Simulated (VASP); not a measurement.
Runs of VASP 6.6.1 on SnS2. The structure is that of space group P-3m1 (No. 164), or close to it. The cells are those of the table. 

| cell | gap on the mesh (eV) | pressure (GPa) | largest force (eV/Å) |
| --- | --- | --- | --- |
| a = 3.487, b = 3.487, c = 5.623 Å, angles 90.0, 90.0, 120.0°, 3 atoms | 1.72 | 19.7 | 1.79 |
| a = 3.734, b = 3.734, c = 6.020 Å, angles 90.0, 90.0, 120.0°, 3 atoms | (b) | -1.7 | 0.44 |
| a = 3.639, b = 3.639, c = 5.868 Å, angles 90.0, 90.0, 120.0°, 3 atoms | 1.48 | 4.2 | 0.24 |
| a = 3.779, b = 3.779, c = 6.094 Å, angles 90.0, 90.0, 120.0°, 3 atoms | (a) | -3.8 | 0.71 |
| a = 3.539, b = 3.539, c = 5.707 Å, angles 90.0, 90.0, 120.0°, 3 atoms | 1.64 | 13.3 | 1.18 |

Alike in all rows: task single point; level PBE; potentials or basis VASP PAW PBE potentials, release 64 (Sn_d, S); no spin polarisation; k mesh 6 × 6 × 4; cutoff (eV) 500; smearing gaussian 0.01 eV.

Question: Estimate the missing entries.

Answer: (a) 1.25; (b) 1.33.

Caveats: spin-orbit coupling is left out, which moves the levels of the heavy elements; this functional lacks dispersion, which binds layers or chains, so the pressure and a relaxed spacing across them are unreliable (at least some runs); the cell stands under pressure (at least some runs); forces of over 1 eV/Å act on the atoms, so gaps and moduli don't describe the material at rest (at least some runs); the cell stands under tension (at least some runs).

A k mesh can miss the band edges, and the runs leave out spin-orbit coupling on Sn.

Timing: 5 timed runs behind this (PBE single point; inputs of 3 atoms) took 31 to 44 s of wall time each (median 40 s), on one MPI rank of Intel Xeon Platinum 8375C (Ice Lake). Launch command: `mpirun -np 1 vasp_std > vasp.out`. The hosts were shared, so the times are rough.
